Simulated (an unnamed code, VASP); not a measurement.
# Ni: VASP beside the unnamed code

```xyz
2
Lattice="-1.3591 1.3591 1.3591 1.3591 -1.3591 1.3591 2.7181 2.7181 0.0000" Properties=species:S:1:pos:R:3 pbc="T T T"
Ni   -0.0858    0.0858   -0.0563
Ni    1.4448    1.2733    1.4154
```

Change from the starting cell: mode 1 frozen in at -0.121 Å and mode 5 at -0.056 Å (largest displacements).

Alike in both runs: task single point; functional LDA; k mesh 20 × 20 × 12; occupations gaussian, width 0.15 eV; no spin polarisation.

```csv
,VASP,unnamed code
version,VASP 6.6.1,unnamed code
potentials or method,"VASP PAW LDA potentials, release 64 (Ni)","scalar-relativistic, plane waves, PAW"
plane-wave cutoff (eV),520,520
valence electrons in the cell,20,36
```

```tsv
	VASP	unnamed code	unnamed code less VASP
gap on the k mesh at the Fermi level (eV)	none	none	-
pressure (GPa)	1.1	1.1	0.00
traceless stress, the component that is largest in VASP (GPa)	-2.41	-2.45	-0.035
rms of the force components (eV/Å)	0.310	0.314	+0.0040
```

The unnamed code warns that its potentials were made for another functional, while VASP's fit it. LDA's correlation is that of Perdew and Zunger in VASP and of Perdew and Wang (1992) in the unnamed code. Atom by atom the forces differ by 0.005 eV/Å (rms over components). A gap of «none» marks a metal or a gap that the smearing closes. VASP's potentials hold 20 valence electrons a cell and the unnamed code's 36, so a difference there can come from the potentials and not from the codes.

Time and hardware:

- unnamed code: 41 s of wall time on 2 threads of an Arm Neoverse N1, started by `dft run input.yaml --threads 2 --pin off --max-ram 4096MiB --backend cpu --events-out ev --progress --plain --runs-dir out`.

Each run was timed once on a host shared with other jobs, which can slow it. A run may also have computed things that aren't shown. The unnamed code was a development build. These times show the scale of the cost.
